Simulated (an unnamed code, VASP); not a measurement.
As: VASP beside the unnamed code

The input INCAR:

```
SYSTEM = As
ALGO = Normal
EDIFF = 1E-6
ENCUT = 520
GGA = PS
ISIF = 2
ISMEAR = 0
LASPH = .True.
LCHARG = .False.
LREAL = .False.
LWAVE = .False.
NBANDS = 12
NELM = 100
PREC = Accurate
SIGMA = 0.15
```

The input KPOINTS:

```
k-points
0
Gamma
  18 18 18
  0 0 0
```

POSCAR

```
As
1.0
    1.8233569738      1.0527156396      3.5903431000
   -1.8233569738      1.0527156396      3.5903431000
    0.0000000000     -2.1054312793      3.5903431000
As
2
Direct
    0.2275400000      0.2275400000      0.2275400000
    0.7724600000      0.7724600000      0.7724600000
```

Input for the unnamed code:

```yaml
crystal:
  lattice:
    - [1.8233569738, 1.0527156396, 3.5903431]
    - [-1.8233569738, 1.0527156396, 3.5903431]
    - [0.0, -2.1054312793, 3.5903431]
  atoms:
    - { symbol: As, position: [0.22754, 0.22754, 0.22754] }
    - { symbol: As, position: [0.77246, 0.77246, 0.77246] }
basis:
  ecutwfc: 420
kpoints:
  mp_grid: { grid: [18, 18, 18] }
hamiltonian:
  xc: pbesol
scf:
  occupations: { method: gaussian, width: 0.15 }
output:
  forces: true
  stress: true
  eigenvalues: true
```

Change from the starting cell: strain -0.030 along x and y, +0.030 along z, atoms carried along.

Alike in both runs: task single point; functional PBEsol; k mesh 18 × 18 × 18; occupations gaussian, width 0.15 eV; no spin polarisation.

```csv
,VASP,unnamed code
version,VASP 6.6.1,unnamed code
potentials or method,"VASP PAW PBE potentials, release 64 (As)","scalar-relativistic, plane waves, PAW"
plane-wave cutoff (eV),520,420
valence electrons in the cell,10,30
```

The unnamed code gave:

```
gap on the k mesh at the Fermi level (eV)                     : none
pressure (GPa)                                                : 3.5
traceless stress, the component that is largest in VASP (GPa) : -2.08
rms of the force components (eV/Å)                            : 0.180
```

Problem. Which values does VASP return?

Solution. gap on the k mesh at the Fermi level (eV): none; pressure (GPa): 4.0; traceless stress, the component that is largest in VASP (GPa): -2.15; rms of the force components (eV/Å): 0.231.

VASP's potentials were made for PBE, not for PBEsol. Atom by atom the forces differ by 0.050 eV/Å (rms over components). A gap of «none» marks a metal or a gap that the smearing closes. VASP's potentials hold 10 valence electrons a cell and the unnamed code's 30, so a difference there can come from the potentials and not from the codes.

Time and hardware:

- unnamed code: 18 s of wall time on 1 thread of an Arm Neoverse V2, started by `dft run input.yaml --threads 1 --pin off --max-ram 2560MiB --backend cpu --events-out ev --progress --plain --runs-dir out`.

Each time is that of a single run on a host shared with other jobs, which can slow it. A time includes anything else that the run computed. The unnamed code was a development build.
